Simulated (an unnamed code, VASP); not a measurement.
**PtSe2: VASP beside the unnamed code**

```xyz
3
Lattice="3.8139 0.0000 0.0000 -1.9069 3.3029 0.0000 0.0000 0.0000 30.0621" Properties=species:S:1:pos:R:3 pbc="T T T"
Pt    0.0000    0.0000    9.0000
Se    0.0000    2.2019   10.2604
Se    1.9069    1.1010    7.7396
```

Change from the starting cell: hydrostatic strain +3.0%.

Alike in both runs: task single point; functional PBE; k mesh 12 × 12 × 1; occupations fermi-dirac, width 0.02 eV; no spin polarisation.

|  | VASP | unnamed code |
| --- | --- | --- |
| version | VASP 6.6.1 | unnamed code |
| potentials or method | VASP PAW PBE potentials, release 64 (Pt, Se) | plane waves, PAW |
| plane-wave cutoff (eV) | 520 | 420 |
| valence electrons in the cell | 22 | 50 |

```csv
,VASP,unnamed code,unnamed code less VASP
gap on the k mesh at the Fermi level (eV),1.27,1.28,+0.011
rms of the force components (eV/Å),0.059,0.060,+0.0012
```

Atom by atom the forces differ by 0.001 eV/Å (rms over components). The functional is the same, so the differences come from potentials, cutoffs and numerics. VASP's potentials hold 22 valence electrons a cell and the unnamed code's 50, so a difference there can come from the potentials and not from the codes.

Neither program's run includes spin-orbit coupling.

How long it took:

|  | VASP | unnamed code |
| --- | --- | --- |
| wall time | not given | 5.3 s |
| run on | 1 core | 2 threads |
| processor | AMD EPYC 9R45 (Zen 5) | AMD EPYC 7R13 (Zen 3) |
| launch command | `mpirun -np 1 vasp_std > vasp.out` | `dft run input.yaml --threads 2 --pin off --max-ram 20275MiB --backend cpu --events-out ev --progress --plain --runs-dir out` |

Each time is that of a single run on a shared host, so it is rough. A time includes anything else that the run computed. The unnamed code was a development build.
